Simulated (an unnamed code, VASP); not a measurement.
**ScAl3N4: VASP beside the unnamed code**

```xyz
8
Lattice="-3.2086 0.0000 0.0000 0.0000 5.6038 -0.0022 1.6043 -2.7999 -5.0387" Properties=species:S:1:pos:R:3 pbc="T T T"
Sc    0.0000    1.8680   -0.2981
Al   -1.6043    4.6699   -0.2992
Al   -1.6043    0.9351   -2.8176
Al    0.0000    3.7370   -2.8187
N    -1.6043   -0.9328   -2.8169
N     0.0000    1.8691   -2.8180
N    -1.6043    0.9341   -0.2977
N     0.0000    3.7360   -0.2988
```

Change from the starting cell: polar distortion scaled by 0.00.

Alike in both runs: task single point; functional PBEsol; k mesh 8 × 6 × 8; no spin polarisation.

```csv
,VASP,unnamed code
version,VASP 6.6.1,unnamed code
potentials or method,"VASP PAW PBE potentials, release 64 (Sc_sv, Al, N)","scalar-relativistic, plane waves, PAW"
plane-wave cutoff (eV),520,420
occupations,"gaussian, width 0.01 eV",fixed
valence electrons in the cell,40,40
```

```csv
,VASP,unnamed code,unnamed code less VASP
gap on the k mesh at the Fermi level (eV),2.05,2.04,-0.007
least direct gap on the mesh (eV),2.05,2.04,-0.007
pressure (GPa),8.0,7.5,-0.45
"traceless stress, the component that is largest in VASP (GPa)",-22.96,-22.51,+0.457
rms of the force components (eV/Å),1.254,1.219,-0.0352
```

VASP's potentials were made for PBE, not for PBEsol, and the unnamed code warns of the same on its side. Atom by atom the forces differ by 0.036 eV/Å (rms over components).

Cost of the runs:

|  | VASP | unnamed code |
| --- | --- | --- |
| wall time | not given | 4.8 s |
| run on | 1 core | 8 threads |
| processor | Intel Xeon 6975P-C (Granite Rapids) | Intel Xeon 6975P-C (Granite Rapids) |
| launch command | `mpirun -np 1 vasp_std > vasp.out` | `dft run input.yaml --threads 8 --pin off --max-ram 22528MiB --backend cpu --events-out ev --progress --plain --runs-dir out` |

Each run was timed once on a shared host, so it is rough. A time includes anything else that the run computed. The unnamed code was a development build. These times show the scale of the cost.
